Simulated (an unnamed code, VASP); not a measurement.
## KI in VASP and in the unnamed code

```xyz
2
Lattice="-0.0352 3.5069 3.5069 3.5069 -0.0352 3.5069 3.5069 3.5069 -0.0352" Properties=species:S:1:pos:R:3 pbc="T T T"
K     0.0000    0.0000    0.0000
I     3.4893    3.4893    3.4893
```

Change from the starting cell: equal xy, yz and zx shear strains of -1 %, PAW files.

Alike in both runs: task electric field gradients; functional PBEsol; k mesh 8 × 8 × 8; occupations fermi-dirac, width 0.01 eV; no spin polarisation.

|  | VASP | unnamed code |
| --- | --- | --- |
| version | VASP 6.6.1 | unnamed code |
| potentials or method | VASP PAW PBE potentials, release 64 (K_sv, I) | PAW with the unnamed code's default frozen-core files, scalar-relativistic |
| plane-wave cutoff (eV) | 400 | 420 |
| valence electrons in the cell | 16 | 26 |

The unnamed code gave:

```
gap on the k mesh at the Fermi level (eV)            : 3.81
pressure (GPa)                                       : -0.2
size of Vzz on the site where it differs most (V/Å²) : 5.2
```

Problem. What did VASP give for the same quantities?

Solution. gap on the k mesh at the Fermi level (eV): 3.80; pressure (GPa): -0.2; size of Vzz on the site where it differs most (V/Å²): 5.0.

VASP's potentials were made for PBE, not for PBEsol. VASP's potentials hold 16 valence electrons a cell and the unnamed code's 26, so a difference there can come from the potentials and not from the codes.

Spin-orbit coupling is off throughout.

Run times:

- unnamed code: 6.6 s of wall time on 1 thread of an Intel Xeon Platinum 8375C (Ice Lake), started by `dft run input.yaml --threads 1 --pin off --max-ram 3072MiB --backend cpu --events-out ev --progress --plain --runs-dir out`.

Each run was timed once on a host shared with other jobs, which can slow it. A time includes anything else that the run computed. The unnamed code was a development build.
